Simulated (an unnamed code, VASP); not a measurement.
Given: the input of a run of VASP 6.6.1 on CoSi2.

INCAR

```
SYSTEM = CoSi2
PREC = Accurate
ENCUT = 690
EDIFF = 1E-6
ISMEAR = -5
SIGMA = 0.05
LREAL = .FALSE.
LASPH = .TRUE.
NELM = 200
ALGO = Normal
ISIF = 2
LWAVE = .FALSE.
LCHARG = .TRUE.
ISPIN = 2
MAGMOM = 4 0 0
LORBIT = 11
NUPDOWN = 4.0
LMAXMIX = 4
GGA = B5
ALDAX = 1.0
AGGAX = 1.0
AGGAC = 1.0
ALDAC = 0.0
IVDW = 13
VDW_S6 = 1.0
VDW_S8 = 2.34076671
VDW_A1 = 0.44488865
VDW_A2 = 4.0933009
LELF = .TRUE.
LVHAR = .TRUE.
NBANDS = 24
GGA_COMPAT = .FALSE.
```

Contents of KPOINTS:

```
regular mesh
0
G
  9 9 9
  0 0 0
```

The input POSCAR:

```
CoSi2
1.0
    0.0000000000      2.7305231384      2.7305231384
    2.7305231384      0.0000000000      2.7305231384
    2.7305231384      2.7305231384      0.0000000000
Co Si
1 2
Direct
    0.0000000000      0.0000000000      0.0000000000
    0.7500000000      0.7500000000      0.7500000000
    0.2500000000      0.2500000000      0.2500000000
```

Potentials or basis: VASP PAW PBE potentials, release 64 (Co_sv, Si).

Launch:

```console
$ cat potpaw_PBE.64/Co_sv/POTCAR potpaw_PBE.64/Si/POTCAR > POTCAR
$ mpirun -np 1 vasp_std > vasp.out
```

**Question.** Translate it to the unnamed code. Potentials there: unnamed-code PAW.

**Answer.** As run (the cutoff follows the program's own potentials):

Contents of input.yaml:

```yaml
crystal:
  lattice:
    - [0.0, 2.7305231384, 2.7305231384]
    - [2.7305231384, 0.0, 2.7305231384]
    - [2.7305231384, 2.7305231384, 0.0]
  atoms:
    - { symbol: Co, position: [0.0, 0.0, 0.0], spin: 4.0 }
    - { symbol: Si, position: [0.75, 0.75, 0.75] }
    - { symbol: Si, position: [0.25, 0.25, 0.25] }
hamiltonian:
  xc: blyp
  pseudopotentials: { kind: paw }
  dispersion: d4
magnetization:
  spin_polarized: true
  initial_magnetization: 4.0
  spin_locking: { lock_magnetization: hard }
kpoints:
  mp_grid: { grid: [9, 9, 9] }
scf:
  occupations: { method: tetrahedron }
output:
  forces: true
  stress: true
```

Potentials or basis: unnamed-code PAW.

Launch:

```bash
$ dft run input.yaml --threads 2 --pin off --max-ram 5632MiB --backend cpu --events-out ev --progress --plain --runs-dir out
```

Both were run:

|  | VASP | unnamed code | unnamed code less VASP |
| --- | --- | --- | --- |
| pressure (GPa) | 21.3 | 21.2 | -0.16 |
| net moment per atom (μB) | 1.33 | 1.33 | 0.000 |
| size of the moment on the site where the two differ most (μB) | 2.10 | 2.17 | +0.070 |

VASP's potentials were made for PBE, not for BLYP. Site moments also hang on the region over which each program counts them.

Time and hardware:

- unnamed code: 2.7 s of wall time on 2 threads of an Arm Neoverse V2, started by `dft run input.yaml --threads 2 --pin off --max-ram 5632MiB --backend cpu --events-out ev --progress --plain --runs-dir out`.

Each time is that of a single run on a shared host, so it is rough. A run may also have computed things that aren't shown. The unnamed code was a development build. These times show the scale of the cost.
